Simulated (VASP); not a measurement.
Write the native input for VASP 6.6.1 that does the following.

```yaml
Task: single point
Functional: PBE
Potentials_or_basis: VASP PAW PBE potentials, release 64 (Zn, S)
Cutoff: 520 eV
k_mesh: 12 × 12 × 4
Occupations: fermi-dirac, width 0.02 eV
Spin: no spin polarisation
Dipole_correction: no
Further_INCAR_settings: ALGO = Normal; EDIFF = 1e-06; NBANDS = 26
```

The structure of ZnS lies in POSCAR:

```
ZnS
1.0
    3.9463727994      0.0000000000      0.0000000000
   -1.9731863997      3.4176590971      0.0000000000
    0.0000000000      0.0000000000      5.8800537344
Zn S
2 2
Direct
    0.3333333333      0.6666666667      0.2500000000
    0.6666666667      0.3333333333      0.7500000000
    0.6666666667      0.3333333333      0.2500000000
    0.3333333333      0.6666666667      0.7500000000
```

One way to write it, as run:

INCAR

```
  PREC = Accurate
  ENCUT = 520
  EDIFF = 1E-6
  ISMEAR = -1
  SIGMA = 0.02
  LREAL = F
  LASPH = T
  NELM = 60
  ALGO = Normal
  ISIF = 2
  LWAVE = F
  LCHARG = F
  GGA = PE
  NBANDS = 26
```

KPOINTS

```
Automatic mesh
0
Gamma
  12 12 4
```

Potentials or basis: VASP PAW PBE potentials, release 64 (Zn, S).

The run is started by

```sh
$ cat potpaw_PBE.64/Zn/POTCAR potpaw_PBE.64/S/POTCAR > POTCAR
$ mpirun -np 1 vasp_std > vasp.out
```

Results of the run:

```yaml
Pressure: 2.2 GPa
Band_gap_on_the_k_mesh: 1.44 eV
```

It took 46 s on 1 thread of Intel(R) Xeon(R) 6975P-C (Granite Rapids) (shared host), peak memory 0.25 GiB.
